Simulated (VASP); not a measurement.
# Cd (Fd-3m) in VASP: a series of runs, part 2 of 2

VASP 6.6.1. The steps go on from the part before.

## (3) Single point, PBE

Contents of INCAR:

```
PREC = Accurate
ENCUT = 520
EDIFF = 1E-6
ISMEAR = -1
SIGMA = 0.08
LREAL = False
LASPH = True
NELM = 80
ALGO = Normal
ISIF = 2
LWAVE = False
LCHARG = False
GGA = PE
NBANDS = 19
```

Contents of KPOINTS:

```
Automatic mesh
0
Gamma
  9 9 9
```

Contents of POSCAR:

```
Cd
1.0
    0.0000000000      3.3399999803      3.3399999803
    3.3399999803      0.0000000000      3.3399999803
    3.3399999803      3.3399999803      0.0000000000
Cd
2
Direct
    0.0000000000      0.0000000000      0.0000000000
    0.2500000000      0.2500000000      0.2500000000
```

Potentials or basis: VASP PAW PBE potentials, release 64 (Cd).

Started as:

```sh
> cat potpaw_PBE.64/Cd/POTCAR > POTCAR
> mpirun -np 1 vasp_std > vasp.out
```

OUTCAR:

```text
PREC = Accurate
   ENCUT = 520
   EDIFF = 1E-6
   ISMEAR = -1
   LREAL = False
   LASPH = True
   NELM = 80
   ISIF = 2
   GGA = PE

 ion  position               nearest neighbor table
   1  0.000  0.000  0.000-   2 2.89   2 2.89   2 2.89   2 2.89
   2  0.250  0.250  0.250-   1 2.89   1 2.89   1 2.89   1 2.89

  LATTYP: Found a face centered cubic cell.
 ALAT       =     6.6799999606

  Lattice vectors:

 A1 = (   0.0000000000,   3.3399999803,   3.3399999803)
 A2 = (   3.3399999803,   0.0000000000,   3.3399999803)
 A3 = (   3.3399999803,   3.3399999803,   0.0000000000)

Analysis of symmetry for initial positions (statically):
=====================================================================
 Subroutine PRICEL returns:
 Original cell was already a primitive cell.

 Routine SETGRP: Setting up the symmetry group for a
 face centered cubic supercell.

 Subroutine GETGRP returns: Found 48 space group operations
 (whereof 24 operations were pure point group operations)
 out of a pool of 48 trial point group operations.

The static configuration has the point symmetry T_d .
 The point group associated with its full space group is O_h .

Analysis of symmetry for dynamics (positions and initial velocities):
=====================================================================
 Subroutine PRICEL returns:
 Original cell was already a primitive cell.

 Routine SETGRP: Setting up the symmetry group for a
 face centered cubic supercell.

 Subroutine GETGRP returns: Found 48 space group operations
 (whereof 24 operations were pure point group operations)
 out of a pool of 48 trial point group operations.

The dynamic configuration has the point symmetry T_d .
 The point group associated with its full space group is O_h .

 Subroutine INISYM returns: Found 48 space group operations
 (whereof 24 operations are pure point group operations),
 and found     1 'primitive' translations
[... 102 lines left out ...]
   ISYM   =      2    0-nonsym 1-usesym 2-fastsym
   POTIM  = 0.5000    time-step for ionic-motion
   TEBEG  =    0.0;   TEEND  =   0.0 temperature during run
   PSTRESS=    0.0 pullay stress
   NELECT =      24.0000    total number of electrons
   NUPDOWN=      -1.0000    fix difference up-down
   EMIN   =  10.00;   EMAX   =-10.00  energy-range for DOS
   EFERMI =   0.00;   METHOD = LEGACY
   ISMEAR =    -1;   SIGMA  =   0.08  broadening in eV -4-tet -1-fermi 0-gaus
   EFERMI_NEDOS =   21; number of points for ismear=-14 and -15
   IALGO  =     38    algorithm
   IMIX   =      4    mixing-type and parameters
     AMIX     =   0.40;   BMIX     =  1.00
     AMIX_MAG =   1.60;   BMIX_MAG =  1.00
  volume/ion in A,a.u.               =      37.26       251.44
  Fermi-wavevector in a.u.,A,eV,Ry     =   1.122162  2.120578 17.133094  1.259247
  Thomas-Fermi vector in A             =   2.258820
   LORBIT       =      0    0 simple, 1 ext, 2 COOP (PROOUT), +10 PAW based schemes
   GGA     = PE    functional components
   LHFCALC =     F    Hartree Fock is set to
   AEXX    =    0.0000 exact exchange contribution
   IVDW    =     0    specifies the selected vdW correction
   LEPSILON=     F    determine dielectric tensor
   LRPA    =     F    only Hartree local field effects (RPA)
 non-spin polarized calculation
  energy-cutoff  :      520.00
  volume of cell :       74.52
 maximum number of plane-waves:      2020
   NGX = 17   NGY = 17   NGZ = 17

 number of electron      24.0000001 magnetization

 Free energy of the ion-electron system (eV)
  ---------------------------------------------------
  ext. energy  EPLUGINS =         0.00000000
  ---------------------------------------------------
  free energy    TOTEN  =        -0.85131464 eV

  energy without entropy =       -0.82389357  energy(sigma->0) =       -0.83760410

 E-fermi :   0.1022     XC(G=0):  -8.1251

 val. band max:        0.0793816896   @ k =   0.3333   0.2222   0.0000
 cond. band min:       0.1074417483   @ k =  -0.2222   0.3333   0.1111
 fundamental gap:      0.0280600587
 Fermi energy:         0.1021605948

 k-point     1 :       0.0000    0.0000    0.0000
  band No.  band energies     occupation
      1      -9.0227      2.00000
      2      -9.0227      2.00000
      3      -9.0227      2.00000
      4      -8.9703      2.00000
      5      -8.9703      2.00000
      6      -8.3358      2.00000
[... 505 lines left out ...]
      6      -8.5057      2.00000
[... 11 lines left out ...]
     18      11.2338      0.00000
     19      12.1349      0.00000

 [... further k-points ...]
[... 5 lines left out ...]
  --------------------------------------------------------------------------------------
  -------------------------------------------------------------------------------------
  Total        0.0658493      0.0658493      0.0658493      0.0000000     -0.0000000      0.0000000
  in kB        1.4157692      1.4157692      1.4157692      0.0000000     -0.0000000      0.0000000
  external PRESSURE =       1.4157692 kB  Pullay stress =       0.0000000 kB

 VOLUME and BASIS-vectors are now :
 -----------------------------------------------------------------------------
  energy-cutoff  :      520.00
  volume of cell :       74.52
      direct lattice vectors                 reciprocal lattice vectors
     0.000000000  3.339999980  3.339999980    -0.149700600  0.149700600  0.149700600
     3.339999980  0.000000000  3.339999980     0.149700600 -0.149700600  0.149700600
     3.339999980  3.339999980  0.000000000     0.149700600  0.149700600 -0.149700600

 POSITION                                       TOTAL-FORCE (eV/Angst)
 -----------------------------------------------------------------------------------
      0.00000      0.00000      0.00000        -0.000000     -0.000000     -0.000000
      1.67000      1.67000      1.67000         0.000000      0.000000      0.000000
 -----------------------------------------------------------------------------------
    total drift:                                0.000000      0.000000      0.000000

  FREE ENERGIE OF THE ION-ELECTRON SYSTEM (eV)
  ---------------------------------------------------
  free  energy   TOTEN  =        -0.8513146399 eV

  energy  without entropy=       -0.8238935653  energy(sigma->0) =       -0.83760410
```

OSZICAR:

```text
N       E                     dE             d eps       ncg     rms          rms(c)
DAV:   1     0.162629538539E+03    0.16263E+03   -0.12275E+04  1330   0.115E+03
DAV:   2     0.338653462574E+01   -0.15924E+03   -0.15436E+03  1378   0.306E+02
DAV:   3    -0.890380469648E+00   -0.42769E+01   -0.42680E+01  1515   0.565E+01
DAV:   4    -0.901029671957E+00   -0.10649E-01   -0.10649E-01  1438   0.286E+00
DAV:   5    -0.901096355300E+00   -0.66683E-04   -0.66683E-04  1467   0.192E-01    0.210E+00
DAV:   6    -0.853362752327E+00    0.47734E-01   -0.13419E-01  1482   0.363E+00    0.186E+00
DAV:   7    -0.850887492134E+00    0.24753E-02   -0.12230E-02  1416   0.811E-01    0.103E+00
DAV:   8    -0.851178806005E+00   -0.29131E-03   -0.21404E-03  1411   0.449E-01    0.409E-02
DAV:   9    -0.851288481416E+00   -0.10968E-03   -0.90126E-05  1444   0.581E-02    0.265E-02
DAV:  10    -0.851314053414E+00   -0.25572E-04   -0.33504E-05  1425   0.414E-02    0.288E-03
DAV:  11    -0.851314639945E+00   -0.58653E-06   -0.20760E-06  1166   0.912E-03
   1 F= -.85131464E+00 E0= -.83760410E+00  d E =-.274211E-01
```

Wall time 28 s (1 thread of Intel Xeon Platinum 8488C (Sapphire Rapids), shared host); peak memory 0.21 GiB.

Results:

- Free energy: -0.8513 eV
- Pressure: 0.1 GPa
- Band gap on the k mesh: zero (band 12 reaches 4.36 eV, above the bottom of band 13 at -0.29 eV)

## (4) Single point, PBE (volume scaled by 1.025)

Contents of INCAR:

```
ALGO     = Normal         # electronic algorithm
EDIFF    = 1E-6           # SCF threshold, eV
ENCUT    = 520            # plane-wave cutoff, eV
GGA      = PE             # functional
ISIF     = 2              # what is computed and relaxed
ISMEAR   = -1             # smearing method
LASPH    = True           # aspherical terms in the spheres
LCHARG   = True           # write CHGCAR
LELF     = True           # ELF
LREAL    = False          # projectors in reciprocal space
LVHAR    = True         
LWAVE    = False          # write WAVECAR
NBANDS   = 19             # bands
NELM     = 80             # most SCF steps
PREC     = Accurate       # precision mode
SIGMA    = 0.08           # smearing width, eV
```

Contents of KPOINTS:

```
k-points
0
Gamma
  9 9 9
```

Contents of POSCAR:

```
Cd
1.0
    0.0000000000      3.3676045377      3.3676045377
    3.3676045377      0.0000000000      3.3676045377
    3.3676045377      3.3676045377      0.0000000000
Cd
2
Direct
    0.0000000000      0.0000000000      0.0000000000
    0.2500000000      0.2500000000      0.2500000000
```

Started as:

```sh
> cat potpaw_PBE.64/Cd/POTCAR > POTCAR
> mpirun -np 1 vasp_std > vasp.out
```

It took 28 s on 1 thread of Intel Xeon Platinum 8488C (Sapphire Rapids), shared host; peak memory 0.21 GiB.

It converged, with:

```yaml
Free_energy: -0.8509 eV
Pressure: -0.2 GPa
Band_gap_on_the_k_mesh: zero (band 12 reaches 4.18 eV, above the bottom of band 13 at -0.33 eV)
```

Levels at points of the mesh, in eV from the Fermi level:
```tsv
k point	band 10	band 11	band 12	band 13	band 14	band 15
(0.00, 0.00, 0.00)	-8.30	-6.21	4.15	4.15	4.15	4.58
```

## (5) Single point, PBE (volume scaled by 1.05)

Contents of INCAR:

```
PREC = Accurate
ENCUT = 520
EDIFF = 1E-7
ISMEAR = -1
SIGMA = 0.08
LREAL = False
LASPH = True
NELM = 60
ALGO = Normal
ISIF = 2
LWAVE = False
LCHARG = False
GGA = PE
NBANDS = 19
```

Contents of KPOINTS:

```
Automatic mesh
0
Gamma
  9 9 9
```

Contents of POSCAR:

```
Cd
1.0
    0.0000000000      3.3947638117      3.3947638117
    3.3947638117      0.0000000000      3.3947638117
    3.3947638117      3.3947638117      0.0000000000
Cd
2
Direct
    0.0000000000      0.0000000000      0.0000000000
    0.2500000000      0.2500000000      0.2500000000
```

Started as:

```sh
> cat potpaw_PBE.64/Cd/POTCAR > POTCAR
> mpirun -np 1 vasp_std > vasp.out
```

It took 31 s on 1 thread of Intel Xeon Platinum 8488C (Sapphire Rapids), shared host; peak memory 0.21 GiB.

It converged, with:

```yaml
Free_energy: -0.8470 eV
Pressure: -0.5 GPa
Band_gap_on_the_k_mesh: zero (band 12 reaches 4.01 eV, above the bottom of band 13 at -0.38 eV)
```

Levels at points of the mesh, in eV from the Fermi level:
```csv
k point,band 8,band 9,band 10,band 11,band 12,band 13,band 14,band 15,band 16,band 17
"(0.00, 0.00, 0.00)",-8.44,-8.31,-8.31,-6.13,4.05,4.05,4.05,4.37,5.28,5.28
```

## (6) Summary

```csv
cell,gap on the mesh (eV),pressure (GPa)
"a = 4.723 Å, angles 60.0°, 2 atoms",none,0.1
"a = 4.763 Å, angles 60.0°, 2 atoms",none,-0.2
"a = 4.801 Å, angles 60.0°, 2 atoms",none,-0.5
```

Alike in all rows: task single point; level PBE; potentials or basis VASP PAW PBE potentials, release 64 (Cd); no spin polarisation; k mesh 9 × 9 × 9; cutoff (eV) 520; smearing fermi-dirac 0.08 eV.

Total energies depend on the potentials used, so only differences within one code and one set of settings carry meaning.
